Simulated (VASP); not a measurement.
# NiO2 in VASP: further runs

NiO2 is run at these levels: LDA; tasks: single point.

All numbers are computed with VASP 6.6.1; they aren't measurements. Logs are shortened: lines on timing, memory, paths and dates and some standing lists are left out, and cuts for length are marked.

## (1) The cell of the first run

It takes space group P3m1 (No. 156, trigonal). The conventional cell has a = 2.799 Å, b = 2.799 Å, c = 4.618 Å, α = 90.00°, β = 90.00°, γ = 120.00°. Within 2.5 Å of Ni (site symmetry 3m) lie 6 O at 1.88 Å. Within 2.6 Å of O (site symmetry 3m) lie 3 Ni at 1.88 Å and 3 O at 2.50 Å. O (site symmetry 3m) has 3 Ni at 1.88 Å and 3 O at 2.50 Å within 2.6 Å.

## (2) Single point, LDA, collinear spin, ferromagnetic start

INCAR

```
PREC = Accurate ; ENCUT = 600
EDIFF = 1E-6 ; ISMEAR = 0
SIGMA = 0.05 ; LREAL = F
LASPH = T ; NELM = 200
ALGO = Normal ; ISIF = 2
LWAVE = F ; LCHARG = F
ISPIN = 2 ; MAGMOM = 1 0 0
LORBIT = 11 ; LMAXMIX = 4
NBANDS = 22 ; GGA_COMPAT = F
```

KPOINTS

```
Automatic mesh
0
Gamma
  13 13 7
```

POSCAR

```
NiO2
1.0
    2.7987818650      0.0000000000      0.0000000000
   -1.3993909325      2.4238161948      0.0000000000
    0.0000000000      0.0000000000      4.6182730000
Ni O
1 2
Direct
    0.0000000000      0.0000000000      0.5000000000
    0.3333333333      0.6666666667      0.2939610000
    0.6666666667      0.3333333333      0.7082043116
```

Potentials or basis: VASP PAW LDA potentials, release 64 (Ni, O).

Run with:

```console
$ cat potpaw_LDA.64/Ni/POTCAR potpaw_LDA.64/O/POTCAR > POTCAR
$ mpirun -np 1 vasp_std > vasp.out
```

OUTCAR:

```text
PREC = Accurate
   ENCUT = 600
   EDIFF = 1E-6
   ISMEAR = 0
   LREAL = F
   LASPH = T
   NELM = 200
   ISIF = 2
   ISPIN = 2
   LORBIT = 11

 ion  position               nearest neighbor table
   1  0.000  0.000  0.500-   2 1.88   2 1.88   2 1.88   3 1.88   3 1.88   3 1.88
   2  0.333  0.667  0.294-   1 1.88   1 1.88   1 1.88
   3  0.667  0.333  0.708-   1 1.88   1 1.88   1 1.88

  LATTYP: Found a hexagonal cell.
 ALAT       =     2.7987818650
 C/A-ratio  =     1.6501010878

  Lattice vectors:

 A1 = (   2.7987818650,   0.0000000000,   0.0000000000)
 A2 = (  -1.3993909325,   2.4238161948,   0.0000000000)
 A3 = (   0.0000000000,   0.0000000000,   4.6182730000)

Analysis of symmetry for initial positions (statically):
=====================================================================
 Subroutine PRICEL returns:
 Original cell was already a primitive cell.

 Routine SETGRP: Setting up the symmetry group for a
 hexagonal supercell.

 Subroutine GETGRP returns: Found  6 space group operations
 (whereof  6 operations were pure point group operations)
 out of a pool of 24 trial point group operations.

The static configuration has the point symmetry C_3v.

Analysis of symmetry for dynamics (positions and initial velocities):
=====================================================================
 Subroutine PRICEL returns:
 Original cell was already a primitive cell.

 Routine SETGRP: Setting up the symmetry group for a
 hexagonal supercell.

 Subroutine GETGRP returns: Found  6 space group operations
 (whereof  6 operations were pure point group operations)
 out of a pool of 24 trial point group operations.

The dynamic configuration has the point symmetry C_3v.

Analysis of structural, dynamic, and magnetic symmetry:
=====================================================================
 Subroutine PRICEL returns:
 Original cell was already a primitive cell.

 Routine SETGRP: Setting up the symmetry group for a
 hexagonal supercell.

 Subroutine GETGRP returns: Found  6 space group operations
 (whereof  6 operations were pure point group operations)
 out of a pool of 24 trial point group operations.

The overall configuration has the point symmetry C_3v.

 Subroutine INISYM returns: Found  6 space group operations
 (whereof  6 operations are pure point group operations),
 and found     1 'primitive' translations

----------------------------------------------------------------------------------------

                                     Primitive cell

[... 118 lines left out ...]
   LHFCALC =     F    Hartree Fock is set to
   AEXX    =    0.0000 exact exchange contribution
   IVDW    =     0    specifies the selected vdW correction
   LEPSILON=     F    determine dielectric tensor
   LRPA    =     F    only Hartree local field effects (RPA)
 spin polarized calculation
 Gauss-broadening in eV      SIGMA  =   0.05
  energy-cutoff  :      600.00
  volume of cell :       31.33
 maximum number of plane-waves:      1075
 NGX is ok and might be reduce to    24
   NGX = 11   NGY = 11   NGZ = 19

 number of electron      22.0000005 magnetization       0.0000349

 number of electron      22.0000005 magnetization      -0.0000072

 Free energy of the ion-electron system (eV)
  ---------------------------------------------------
  ext. energy  EPLUGINS =         0.00000000
  ---------------------------------------------------
  free energy    TOTEN  =       -20.08847365 eV

  energy without entropy =      -20.08847365  energy(sigma->0) =      -20.08847365

 E-fermi :   2.6875     XC(G=0): -11.4228

 val. band max:        2.4329105434   @ k =   0.0769   0.0769   0.4286
 cond. band min:       3.2495112377   @ k =   0.3077   0.0000   0.2857
 fundamental gap:      0.8166006942
 Fermi energy:         2.6874503421

 spin component 1

 k-point     1 :       0.0000    0.0000    0.0000
  band No.  band energies     occupation
      1     -16.8997      1.00000
      2     -14.4195      1.00000
      3      -3.3792      1.00000
      4      -3.0603      1.00000
      5      -3.0603      1.00000
      6       0.2994      1.00000
[... 589 lines left out ...]
     21      26.7718      0.00000
     22      28.7064      0.00000

 [... further k-points ...]

 spin component 2

 k-point     1 :       0.0000    0.0000    0.0000
  band No.  band energies     occupation
      1     -16.8997      1.00000
      2     -14.4195      1.00000
      3      -3.3792      1.00000
      4      -3.0602      1.00000
      5      -3.0602      1.00000
      6       0.2994      1.00000
[... 589 lines left out ...]
     21      26.7718      0.00000
     22      28.7065      0.00000

 [... further k-points ...]

------------------------ aborting loop because EDIFF is reached ----------------------------------------

  FORCE on cell =-STRESS in cart. coord.  units (eV):
  Direction    XX          YY          ZZ          XY          YZ          ZX
  --------------------------------------------------------------------------------------
  -------------------------------------------------------------------------------------
  Total       -2.2547773     -2.2547773     -2.0930152      0.0000000     -0.0000000     -0.0000000
  in kB     -115.3097177   -115.3097177   -107.0371708      0.0000000     -0.0000000     -0.0000000
  external PRESSURE =    -112.5522021 kB  Pullay stress =       0.0000000 kB

 VOLUME and BASIS-vectors are now :
 -----------------------------------------------------------------------------
  energy-cutoff  :      600.00
  volume of cell :       31.33
      direct lattice vectors                 reciprocal lattice vectors
     2.798781865  0.000000000  0.000000000     0.357298299  0.206286269  0.000000000
    -1.399390933  2.423816195  0.000000000     0.000000000  0.412572538  0.000000000
     0.000000000  0.000000000  4.618273000     0.000000000  0.000000000  0.216531158

 POSITION                                       TOTAL-FORCE (eV/Angst)
 -----------------------------------------------------------------------------------
      0.00000      0.00000      2.30914         0.000000     -0.000000      0.148357
     -0.00000      1.61588      1.35759         0.000000     -0.000000      0.814043
      1.39939      0.80794      3.27068        -0.000000      0.000000     -0.962400
 -----------------------------------------------------------------------------------
    total drift:                                0.000000     -0.000000      0.000059

  FREE ENERGIE OF THE ION-ELECTRON SYSTEM (eV)
  ---------------------------------------------------
  free  energy   TOTEN  =       -20.0884736497 eV

  energy  without entropy=      -20.0884736497  energy(sigma->0) =      -20.08847365

 total charge

# of ion       s       p       d       tot
------------------------------------------
    1        0.507   0.802   8.224   9.534
    2        1.578   3.298   0.000   4.876
    3        1.579   3.293   0.000   4.872
--------------------------------------------------
tot          3.665   7.393   8.224  19.282

 magnetization (x)

# of ion       s       p       d       tot
------------------------------------------
    1        0.000  -0.000   0.000   0.000
    2        0.000  -0.000   0.000  -0.000
    3        0.000  -0.000   0.000   0.000
--------------------------------------------------
tot          0.000  -0.000   0.000   0.000
```

OSZICAR:

```text
N       E                     dE             d eps       ncg     rms          rms(c)
DAV:   1     0.166184039700E+03    0.16618E+03   -0.11910E+04 11352   0.131E+03
DAV:   2    -0.134773727366E+02   -0.17966E+03   -0.16383E+03 11656   0.310E+02
DAV:   3    -0.276132004704E+02   -0.14136E+02   -0.13897E+02 13102   0.904E+01
DAV:   4    -0.277858226627E+02   -0.17262E+00   -0.17254E+00 12278   0.100E+01
DAV:   5    -0.277882671542E+02   -0.24445E-02   -0.24444E-02 13404   0.125E+00    0.285E+01
DAV:   6    -0.348753464086E+02   -0.70871E+01   -0.34299E+01 13754   0.145E+02    0.489E+01
DAV:   7    -0.202127674447E+02    0.14663E+02   -0.16351E+01 13090   0.917E+01    0.674E+00
DAV:   8    -0.201516450418E+02    0.61122E-01   -0.21494E+00 15882   0.225E+01    0.359E+00
DAV:   9    -0.201262264249E+02    0.25419E-01   -0.47342E-01 15962   0.105E+01    0.204E+00
DAV:  10    -0.201025399238E+02    0.23687E-01   -0.17492E-01 15572   0.286E+00    0.115E+00
DAV:  11    -0.200893186395E+02    0.13221E-01   -0.39157E-02 13130   0.551E+00    0.346E-01
DAV:  12    -0.200887277537E+02    0.59089E-03   -0.29389E-03 14040   0.583E-01    0.176E-01
DAV:  13    -0.200884762915E+02    0.25146E-03   -0.45826E-04 15860   0.613E-01    0.681E-02
DAV:  14    -0.200884761241E+02    0.16732E-06   -0.16838E-04 13058   0.130E-01    0.327E-02
DAV:  15    -0.200884739113E+02    0.22129E-05   -0.17452E-05 13032   0.352E-02    0.124E-02
DAV:  16    -0.200884736497E+02    0.26158E-06   -0.75888E-07  6734   0.103E-02
   1 F= -.20088474E+02 E0= -.20088474E+02  d E =-.199227E-14  mag=    -0.0000
```

stdout:

```text
POSCAR found type information on POSCAR NiO
 POSCAR found :  2 types and       3 ions
 scaLAPACK will be used
 LDA part: xc-table for (Slater(with rela. corr.)+CA(PZ))
 , standard interpolation
 POSCAR, INCAR and KPOINTS ok, starting setup
 FFT: planning ... GRIDC
 FFT: planning ... GRID_SOFT
 FFT: planning ... GRID
 WAVECAR not read
 entering main loop
```

Run time: 2.5 min. Hardware: 1 thread of Oxide Virtual Turin-like, shared host; peak memory 0.24 GiB.

What came out:

```yaml
Free_energy: -20.0885 eV
Pressure: -11.3 GPa
Largest_force: 0.962 eV/Å
Band_gap_on_the_k_mesh: 0.82 eV (least direct gap 1.03 eV)
Net_moment: 0.00 μB per cell
Valence_electrons_inside_the_program's_atomic_spheres: Ni 9.53; O 4.88, 4.87
```

Forces in eV/Å, atoms in the order of the input:
```
Ni   0.000  0.000  0.148
O    0.000  0.000  0.814
O    0.000  0.000 -0.962
```

Levels at points of the mesh, in eV from the valence-band top:
Spin up:
| k point | band 8 | band 9 | band 10 | band 11 | band 12 | band 13 | band 14 | band 15 |
| --- | --- | --- | --- | --- | --- | --- | --- | --- |
| (0.00, 0.00, 0.00) | -1.06 | -1.06 | -0.75 | -0.44 | 2.09 | 2.09 | 7.51 | 10.90 |
Spin down:
```tsv
k point	band 9	band 10	band 11	band 12	band 13	band 14
(0.00, 0.00, 0.00)	-1.06	-0.75	-0.44	2.09	2.09	7.51
```

Caveat: the cell stands under tension; the moments typed at the start vanished in this run. A k mesh can miss the band edges.

## (3) Single point, LDA, collinear spin, ferromagnetic start

INCAR

```
SYSTEM = NiO2
PREC = Accurate
ENCUT = 600
EDIFF = 1E-6
ISMEAR = 0
SIGMA = 0.05
LREAL = .False.
LASPH = .True.
NELM = 200
ALGO = Normal
ISIF = 2
LWAVE = .False.
LCHARG = .True.
ISPIN = 2
MAGMOM = 1 0 0
LORBIT = 11
LMAXMIX = 4
GGA = CA
LELF = .True.
LVHAR = .True.
NBANDS = 22
GGA_COMPAT = .False.
```

KPOINTS

```
regular mesh
0
Gamma
  13 13 7
  0 0 0
```

POSCAR: that of step 2 with these lines changed.

```diff
@@ -10,2 +10,2 @@
     0.3333333333      0.6666666667      0.2939610000
-    0.6666666667      0.3333333333      0.7082043116
+    0.6666666667      0.3333333333      0.7038736884
```

Potentials or basis: VASP PAW LDA potentials, release 64 (Ni, O).

Run with:

```console
$ cat potpaw_LDA.64/Ni/POTCAR potpaw_LDA.64/O/POTCAR > POTCAR
$ mpirun -np 1 vasp_std > vasp.out
```

Run time: 3.4 min. Hardware: 1 thread of Oxide Virtual Turin-like, shared host; peak memory 0.23 GiB.

It converged, with:

```
Free energy                                           : -20.1045 eV
Pressure                                              : -9.9 GPa
Largest force                                         : 0.789 eV/Å
Band gap on the k mesh                                : 0.82 eV (least direct gap 1.05 eV)
Net moment                                            : 0.00 μB per cell
Valence electrons inside the program's atomic spheres : Ni 9.55; O 4.88
```

Forces in eV/Å, atoms in the order of the input:
```
Ni   0.000  0.000 -0.151
O    0.000  0.000  0.789
O    0.000  0.000 -0.638
```

Stress tensor (GPa, compression positive):
```
-10.46   0.00   0.00
  0.00 -10.46   0.00
  0.00   0.00  -8.92
```

Levels at points of the mesh, in eV from the valence-band top:
Spin up:
```csv
k point,band 9,band 10,band 11,band 12,band 13,band 14
"(0.00, 0.00, 0.00)",-1.10,-0.78,-0.42,2.11,2.11,7.52
```
Spin down:
| k point | band 9 | band 10 | band 11 | band 12 | band 13 | band 14 |
| --- | --- | --- | --- | --- | --- | --- |
| (0.00, 0.00, 0.00) | -1.10 | -0.78 | -0.42 | 2.11 | 2.11 | 7.52 |

Caveat: the cell stands under tension; the moments typed at the start vanished in this run. A k mesh can miss the band edges.

## (4) Single point, LDA, collinear spin, ferromagnetic start

INCAR is that of step 3.

KPOINTS

```
Automatic mesh
0
Gamma
  13 13 7
  0 0 0
```

POSCAR: that of step 3 with these lines changed.

```diff
@@ -10,2 +10,2 @@
     0.3333333333      0.6666666667      0.2939610000
-    0.6666666667      0.3333333333      0.7038736884
+    0.6666666667      0.3333333333      0.7060390000
```

Run with:

```console
$ cat potpaw_LDA.64/Ni/POTCAR potpaw_LDA.64/O/POTCAR > POTCAR
$ mpirun -np 1 vasp_std > vasp.out
```

It took 4.7 min on 1 thread of Oxide Virtual Turin-like, shared host; peak memory 0.23 GiB.

Results (log left out):

```yaml
Free_energy: -20.0973 eV
Pressure: -10.6 GPa
Largest_force: 0.801 eV/Å
Band_gap_on_the_k_mesh: 0.82 eV (least direct gap 1.04 eV)
Net_moment: 0.00 μB per cell
Valence_electrons_inside_the_program's_atomic_spheres: Ni 9.54; O 4.88
```

Forces in eV/Å, atoms in the order of the input:
```
Ni   0.000  0.000  0.000
O    0.000  0.000  0.801
O    0.000  0.000 -0.801
```

Stress tensor (GPa, compression positive):
```
-11.01   0.00   0.00
  0.00 -11.01   0.00
  0.00   0.00  -9.80
```

Levels at points of the mesh, in eV from the valence-band top:
Spin up:
| k point | band 7 | band 8 | band 9 | band 10 | band 11 | band 12 | band 13 | band 14 | band 15 | band 16 |
| --- | --- | --- | --- | --- | --- | --- | --- | --- | --- | --- |
| (0.00, 0.00, 0.00) | -2.15 | -1.08 | -1.08 | -0.76 | -0.43 | 2.10 | 2.10 | 7.51 | 10.90 | 14.59 |
Spin down:
```tsv
k point	band 8	band 9	band 10	band 11	band 12	band 13	band 14	band 15
(0.00, 0.00, 0.00)	-1.08	-1.08	-0.76	-0.43	2.10	2.10	7.51	10.90
```

Caveat: the cell stands under tension; the moments typed at the start vanished in this run. A k mesh can miss the band edges.

## (5) Summary

| cell | gap on the mesh (eV) | pressure (GPa) | moment (μB) | largest force (eV/Å) |
| --- | --- | --- | --- | --- |
| as given, atomic positions A | 0.82 | -11.3 | 0.00 | 0.96 |
| as given, atomic positions B | 0.82 | -9.9 | 0.00 | 0.79 |
| as given, atomic positions C | 0.82 | -10.6 | 0.00 | 0.80 |

Alike in all rows: task single point; level LDA; potentials or basis VASP PAW LDA potentials, release 64 (Ni, O); spin collinear, ferromagnetic start; k mesh 13 × 13 × 7; cutoff (eV) 600; smearing gaussian 0.05 eV.

Caveats: the cell stands under tension; the moments typed at the start vanished in this run.

Absolute energies hang on the potentials; compare differences alone.
